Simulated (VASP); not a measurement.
# BaTiO3 (P1) in VASP: further runs

The runs below take BaTiO3 through single point, with PBE.

Everything below comes from runs of VASP 6.6.1. Logs are shortened: lines on timing, memory, paths and dates and some standing lists are left out, and cuts for length are marked.

## 1. The cell of the first run

The typed cell holds 5 atoms: a = 4.104 Å, b = 4.016 Å, c = 4.060 Å, α = 88.45°, β = 90.93°, γ = 89.70°.

## 2. Single point, PBE (strain +0.0375 x Voigt [0, 0, 0, 0, 0, 1])

Contents of INCAR:

```
PREC     = Accurate       # precision mode
ENCUT    = 520            # plane-wave cutoff, eV
EDIFF    = 1E-6           # SCF threshold, eV
ISMEAR   = 0              # smearing method
SIGMA    = 0.05           # smearing width, eV
LREAL    = F              # projectors in reciprocal space
LASPH    = T              # aspherical terms in the spheres
NELM     = 100            # most SCF steps
ALGO     = Normal         # electronic algorithm
ISIF     = 2              # what is computed and relaxed
LWAVE    = F              # write WAVECAR
LCHARG   = T              # write CHGCAR
GGA      = PE             # functional
LELF     = T              # ELF
LVHAR    = T            
NBANDS   = 28             # bands
```

Contents of KPOINTS:

```
Automatic mesh
0
Gamma
  6 6 6
```

Contents of POSCAR:

```
BaTiO3
1.0
    2.8940643404      1.7066772096      2.3563003940
   -2.8320770416      1.5993120587      2.3563003940
   -0.0619872988     -3.3059892684      2.3563003940
Ba Ti O
1 1 3
Direct
    0.0049545205      0.0049545205      0.0049545205
    0.5191875227      0.5191875227      0.5191875227
    0.4883938465      0.4883938465      0.9777702638
    0.4883938465      0.9777702638      0.4883938465
    0.9777702638      0.4883938465      0.4883938465
```

Potentials or basis: VASP PAW PBE potentials, release 64 (Ba_sv, Ti_sv, O).

Launch:

```
cat potpaw_PBE.64/Ba_sv/POTCAR potpaw_PBE.64/Ti_sv/POTCAR potpaw_PBE.64/O/POTCAR > POTCAR
mpirun -np 1 vasp_std > vasp.out
```

OUTCAR:

```text
PREC = Accurate
   ENCUT = 520
   EDIFF = 1E-6
   ISMEAR = 0
   LREAL = F
   LASPH = T
   NELM = 100
   ISIF = 2
   GGA = PE

 ion  position               nearest neighbor table
   1  0.005  0.005  0.005-   4 2.77   3 2.78   5 2.80   5 2.82   5 2.82   3 2.87   3 2.87   4 2.91
                             4 2.91   4 2.96   3 2.98   5 2.99   2 3.43   2 3.43   2 3.48   2 3.49
   2  0.519  0.519  0.519-   4 1.85   3 1.87   5 1.89   4 2.19   3 2.21   5 2.23   1 3.43   1 3.43
                             1 3.48   1 3.49   1 3.53   1 3.55   1 3.59   1 3.64
   3  0.488  0.488  0.978-   2 1.87   2 2.21   1 2.78   1 2.87   1 2.87   1 2.98
   4  0.488  0.978  0.488-   2 1.85   2 2.19   1 2.77   1 2.91   1 2.91   1 2.96
   5  0.978  0.488  0.488-   2 1.89   2 2.23   1 2.80   1 2.82   1 2.82   1 2.99

  LATTYP: Found a triclinic cell.
 ALAT       =     5.6334162187
 B/A-ratio  =     0.7129409638
 C/A-ratio  =     0.7284600545
 COS(alpha) =     0.0051843935
 COS(beta)  =     0.0153537815
 COS(gamma) =     0.6934763421

  Lattice vectors:

 A1 = (  -2.7700897428,   4.9053013271,   0.0000000000)
 A2 = (  -2.8320770416,   1.5993120587,   2.3563003940)
 A3 = (   2.8940643404,   1.7066772096,   2.3563003940)

Analysis of symmetry for initial positions (statically):
=====================================================================
 Subroutine PRICEL returns:
 Original cell was already a primitive cell.

 Routine SETGRP: Setting up the symmetry group for a
 triclinic supercell.

 Subroutine GETGRP returns: Found  1 space group operations
 (whereof  1 operations were pure point group operations)
 out of a pool of  2 trial point group operations.

The static configuration has the point symmetry C_1 .

Analysis of symmetry for dynamics (positions and initial velocities):
=====================================================================
 Subroutine PRICEL returns:
 Original cell was already a primitive cell.

 Routine SETGRP: Setting up the symmetry group for a
 triclinic supercell.

 Subroutine GETGRP returns: Found  1 space group operations
 (whereof  1 operations were pure point group operations)
 out of a pool of  2 trial point group operations.

The dynamic configuration has the point symmetry C_1 .

 Subroutine INISYM returns: Found  1 space group operations
 (whereof  1 operations are pure point group operations),
 and found     1 'primitive' translations

----------------------------------------------------------------------------------------

                                     Primitive cell

  volume of cell :      66.8856

  direct lattice vectors                    reciprocal lattice vectors
     2.894064340  1.706677210  2.356300394     0.172807916  0.097586958  0.141464702
    -2.832077042  1.599312059  2.356300394    -0.176590263  0.104138174  0.141464702
    -0.061987299 -3.305989268  2.356300394     0.003782346 -0.201725133  0.141464702

  length of vectors
     4.103718686  4.016293189  4.060241251     0.243717157  0.249080594  0.246413468

  position of ions in fractional coordinates (direct lattice)
     0.004954521  0.004954521  0.004954521
     0.519187523  0.519187523  0.519187523
     0.488393847  0.488393847  0.977770264
     0.488393847  0.977770264  0.488393847
     0.977770264  0.488393847  0.488393847

  ion indices of the primitive-cell ions
   primitive index   ion index
                 1           1
                 2           2
                 3           3
                 4           4
                 5           5

----------------------------------------------------------------------------------------

 KPOINTS: Automatic mesh

Automatic generation of k-mesh.
 Grid dimensions read from file:
 generate k-points for:    6    6    6

 Generating k-lattice:

  Cartesian coordinates                     Fractional coordinates (reciprocal lattice)
     0.028801319  0.016264493  0.023577450     0.166666667 -0.000000000  0.000000000
    -0.029431710  0.017356362  0.023577450     0.000000000  0.166666667 -0.000000000
     0.000630391 -0.033620855  0.023577450    -0.000000000 -0.000000000  0.166666667

  Length of vectors
     0.040619526  0.041513432  0.041068911

  Shift w.r.t. Gamma in fractional coordinates (k-lattice)
     0.000000000  0.000000000  0.000000000

 Subroutine IBZKPT returns following result:
 ===========================================

 Found    112 irreducible k-points:

 Following reciprocal coordinates:
            Coordinates               Weight
  0.000000  0.000000  0.000000      1.000000
  0.166667  0.000000  0.000000      2.000000
  0.333333  0.000000  0.000000      2.000000
  0.500000  0.000000  0.000000      1.000000
 -0.000000  0.166667  0.000000      2.000000
  0.166667  0.166667  0.000000      2.000000
[... 16 lines left out ...]
  0.333333  0.000000  0.166667      2.000000
  0.500000 -0.000000  0.166667      2.000000
 [... further k-points ...]
   k-points           NKPTS =    112   k-points in BZ     NKDIM =    112   number of bands    NBANDS=     28
   number of dos      NEDOS =    301   number of ions     NIONS =      5
   total plane-waves  NPLWV =  28800
   dimension x,y,z NGX =    32 NGY =   30 NGZ =   30
   dimension x,y,z NGXF=    64 NGYF=   60 NGZF=   60
   ions per type =               1   1   3
   NGX,Y,Z   is equivalent  to a cutoff of  12.96, 12.42, 12.28 a.u.
   NGXF,Y,Z  is equivalent  to a cutoff of  25.93, 24.84, 24.57 a.u.
 SYSTEM =  unknown system
   PREC   = accura    normal or accurate (medium, high low for compatibility)
   ISTART =      0    job   : 0-new  1-cont  2-samecut
   ICHARG =      2    charge: 1-file 2-atom 10-const
   ISPIN  =      1    spin polarized calculation?
   LNONCOLLINEAR =      F non collinear calculations
   LSORBIT =      F    spin-orbit coupling
   LASPH  =      T    aspherical Exc in radial PAW
   ENCUT  =  520.0 eV  38.22 Ry    6.18 a.u.   7.63  7.47  7.55*2*pi/ulx,y,z
   NELM   =    100;   NELMIN=  2; NELMDL= -5     # of ELM steps
   EDIFF  = 0.1E-05   stopping-criterion for ELM
   LREAL  =      F    real-space projection
[... 7 lines left out ...]
   TEBEG  =    0.0;   TEEND  =   0.0 temperature during run
   PSTRESS=    0.0 pullay stress
   NELECT =      40.0000    total number of electrons
   NUPDOWN=      -1.0000    fix difference up-down
   EMIN   =  10.00;   EMAX   =-10.00  energy-range for DOS
   EFERMI =   0.00;   METHOD = LEGACY
   ISMEAR =     0;   SIGMA  =   0.05  broadening in eV -4-tet -1-fermi 0-gaus
   EFERMI_NEDOS =   21; number of points for ismear=-14 and -15
   IALGO  =     38    algorithm
   IMIX   =      4    mixing-type and parameters
     AMIX     =   0.40;   BMIX     =  1.00
     AMIX_MAG =   1.60;   BMIX_MAG =  1.00
  volume/ion in A,a.u.               =      13.38        90.27
  Fermi-wavevector in a.u.,A,eV,Ry     =   1.379274  2.606450 25.883684  1.902397
  Thomas-Fermi vector in A             =   2.504259
   LORBIT       =      0    0 simple, 1 ext, 2 COOP (PROOUT), +10 PAW based schemes
   GGA     = PE    functional components
   LHFCALC =     F    Hartree Fock is set to
   AEXX    =    0.0000 exact exchange contribution
   IVDW    =     0    specifies the selected vdW correction
   LEPSILON=     F    determine dielectric tensor
   LRPA    =     F    only Hartree local field effects (RPA)
 non-spin polarized calculation
 Gauss-broadening in eV      SIGMA  =   0.05
  energy-cutoff  :      520.00
  volume of cell :       66.89
 maximum number of plane-waves:      1819
 NGX is ok and might be reduce to    32

 number of electron      40.0000007 magnetization

 Free energy of the ion-electron system (eV)
  ---------------------------------------------------
  ext. energy  EPLUGINS =         0.00000000
  ---------------------------------------------------
  free energy    TOTEN  =       -40.02346593 eV

  energy without entropy =      -40.02346593  energy(sigma->0) =      -40.02346593

 E-fermi :   3.7417     XC(G=0): -11.0092

 val. band max:        3.4545355702   @ k =   0.5000   0.5000   0.5000
 cond. band min:       5.9598742495   @ k =   0.0000   0.0000   0.0000
 fundamental gap:      2.5053386793
 Fermi energy:         3.7416908342

 k-point     1 :       0.0000    0.0000    0.0000
  band No.  band energies     occupation
      1     -52.8592      2.00000
      2     -29.1319      2.00000
      3     -29.1154      2.00000
      4     -29.0955      2.00000
      5     -21.4649      2.00000
      6     -13.2849      2.00000
[... 20 lines left out ...]
     27       8.5867      0.00000
     28      10.3428      0.00000

 k-point     2 :       0.1667    0.0000    0.0000
  band No.  band energies     occupation
      1     -52.8591      2.00000
      2     -29.1319      2.00000
      3     -29.1190      2.00000
      4     -29.1007      2.00000
      5     -21.4434      2.00000
      6     -13.3127      2.00000
[... 20 lines left out ...]
     27       9.0502      0.00000
     28      10.9520      0.00000

 k-point     3 :       0.3333    0.0000    0.0000
  band No.  band energies     occupation
      1     -52.8587      2.00000
      2     -29.1363      2.00000
      3     -29.1280      2.00000
      4     -29.1049      2.00000
      5     -21.3997      2.00000
      6     -13.4145      2.00000
[... 20 lines left out ...]
     27      10.1045      0.00000
     28      11.6783      0.00000

 k-point     4 :       0.5000    0.0000    0.0000
  band No.  band energies     occupation
      1     -52.8585      2.00000
      2     -29.1436      2.00000
      3     -29.1288      2.00000
      4     -29.1054      2.00000
      5     -21.3775      2.00000
      6     -13.4793      2.00000
[... 20 lines left out ...]
     27      10.7454      0.00000
     28      11.6307      0.00000

 k-point     5 :      -0.0000    0.1667    0.0000
  band No.  band energies     occupation
      1     -52.8590      2.00000
      2     -29.1425      2.00000
      3     -29.1166      2.00000
      4     -29.0952      2.00000
      5     -21.4399      2.00000
      6     -13.2719      2.00000
[... 20 lines left out ...]
     27       9.0687      0.00000
     28      11.0047      0.00000

 k-point     6 :       0.1667    0.1667    0.0000
  band No.  band energies     occupation
      1     -52.8588      2.00000
      2     -29.1420      2.00000
      3     -29.1202      2.00000
      4     -29.1007      2.00000
      5     -21.4206      2.00000
      6     -13.2659      2.00000
[... 463 lines left out ...]
      5     -21.4417      2.00000
      6     -13.2961      2.00000
[... 20 lines left out ...]
     27       9.0630      0.00000
     28      10.9763      0.00000

 k-point    22 :       0.1667   -0.0000    0.1667
  band No.  band energies     occupation
      1     -52.8589      2.00000
      2     -29.1354      2.00000
      3     -29.1214      2.00000
      4     -29.1047      2.00000
      5     -21.4215      2.00000
      6     -13.2949      2.00000
[... 20 lines left out ...]
     27       9.5602      0.00000
     28      11.2009      0.00000

 k-point    23 :       0.3333    0.0000    0.1667
  band No.  band energies     occupation
      1     -52.8585      2.00000
      2     -29.1389      2.00000
      3     -29.1277      2.00000
      4     -29.1121      2.00000
      5     -21.3816      2.00000
      6     -13.3362      2.00000
[... 20 lines left out ...]
     27      10.6364      0.00000
     28      11.8480      0.00000

 k-point    24 :       0.5000   -0.0000    0.1667
  band No.  band energies     occupation
      1     -52.8583      2.00000
      2     -29.1444      2.00000
      3     -29.1298      2.00000
      4     -29.1132      2.00000
      5     -21.3619      2.00000
      6     -13.3722      2.00000
[... 20 lines left out ...]
     27      11.2384      0.00000
     28      12.0030      0.00000

 [... further k-points ...]

------------------------ aborting loop because EDIFF is reached ----------------------------------------

  FORCE on cell =-STRESS in cart. coord.  units (eV):
  Direction    XX          YY          ZZ          XY          YZ          ZX
  --------------------------------------------------------------------------------------
  -------------------------------------------------------------------------------------
  Total        0.7780034      0.7571405      0.6898269     -1.6587751      0.0145393      0.1358449
  in kB       18.6362867     18.1365366     16.5241081    -39.7342831      0.3482753      3.2540269
  external PRESSURE =      17.7656438 kB  Pullay stress =       0.0000000 kB

 VOLUME and BASIS-vectors are now :
 -----------------------------------------------------------------------------
  energy-cutoff  :      520.00
  volume of cell :       66.89
      direct lattice vectors                 reciprocal lattice vectors
     2.894064340  1.706677210  2.356300394     0.172807916  0.097586958  0.141464702
    -2.832077042  1.599312059  2.356300394    -0.176590263  0.104138174  0.141464702
    -0.061987299 -3.305989268  2.356300394     0.003782346 -0.201725133  0.141464702

 POSITION                                       TOTAL-FORCE (eV/Angst)
 -----------------------------------------------------------------------------------
      0.00000     -0.00000      0.03502         0.002398     -0.001478     -0.043478
     -0.00000     -0.00000      3.67009         0.208476     -0.012535     -0.096270
     -0.03034     -1.61787      4.60553         0.070615     -0.031684      0.040476
     -1.38595      0.78267      4.60553        -0.178567      0.144693      0.126989
      1.41629      0.83521      4.60553        -0.102923     -0.098995     -0.027717
 -----------------------------------------------------------------------------------
    total drift:                               -0.000724     -0.000222      0.000004

  FREE ENERGIE OF THE ION-ELECTRON SYSTEM (eV)
  ---------------------------------------------------
  free  energy   TOTEN  =       -40.0234659343 eV

  energy  without entropy=      -40.0234659343  energy(sigma->0) =      -40.02346593
```

Run time: 2.6 min. Hardware: 1 thread of Intel Xeon Platinum 8488C (Sapphire Rapids), shared host; peak memory 0.33 GiB.

Results:

* Free energy: -40.0235 eV
* Pressure: 1.8 GPa
* Largest force: 0.263 eV/Å
* Band gap on the k mesh: 2.51 eV (least direct gap 3.00 eV)

Forces in eV/Å, atoms in the order of the input:
```
Ba   0.002 -0.001 -0.043
Ti   0.208 -0.013 -0.096
O    0.071 -0.032  0.040
O   -0.179  0.145  0.127
O   -0.103 -0.099 -0.028
```

Levels at points of the mesh, in eV from the valence-band top:
| k point | band 16 | band 17 | band 18 | band 19 | band 20 | band 21 | band 22 | band 23 | band 24 | band 25 |
| --- | --- | --- | --- | --- | --- | --- | --- | --- | --- | --- |
| (0.00, 0.00, 0.00) | -1.37 | -0.99 | -0.71 | -0.62 | -0.49 | 2.51 | 2.61 | 2.73 | 4.38 | 4.55 |
| (0.50, 0.00, 0.00) | -1.98 | -1.56 | -1.51 | -1.15 | -0.81 | 2.72 | 3.64 | 3.76 | 4.49 | 5.83 |
| (0.00, 0.50, 0.00) | -2.09 | -1.72 | -1.57 | -1.00 | -0.98 | 2.71 | 3.76 | 3.95 | 4.35 | 5.92 |
| (0.50, 0.50, 0.00) | -2.54 | -1.60 | -0.94 | -0.86 | -0.12 | 3.71 | 3.87 | 4.12 | 4.86 | 7.44 |
| (0.00, 0.00, 0.50) | -2.01 | -1.66 | -1.54 | -1.07 | -0.90 | 2.71 | 3.69 | 3.85 | 4.42 | 5.88 |
| (0.50, 0.00, 0.50) | -2.52 | -1.60 | -1.00 | -0.98 | -0.13 | 3.73 | 3.81 | 4.04 | 4.96 | 7.33 |
| (0.00, 0.50, 0.50) | -2.62 | -1.60 | -0.89 | -0.74 | -0.09 | 3.77 | 3.86 | 4.17 | 4.76 | 7.56 |
| (0.50, 0.50, 0.50) | -2.36 | -2.27 | -0.07 | -0.05 | 0.00 | 4.13 | 4.30 | 4.42 | 6.29 | 6.44 |

Caveat: the cell differs from its parent crystal (strain +0.0375 x Voigt [0, 0, 0, 0, 0, 1]); spin-orbit coupling is left out, which moves the levels of the heavy elements. A k mesh can miss the band edges.

[end of part 1 of 2]
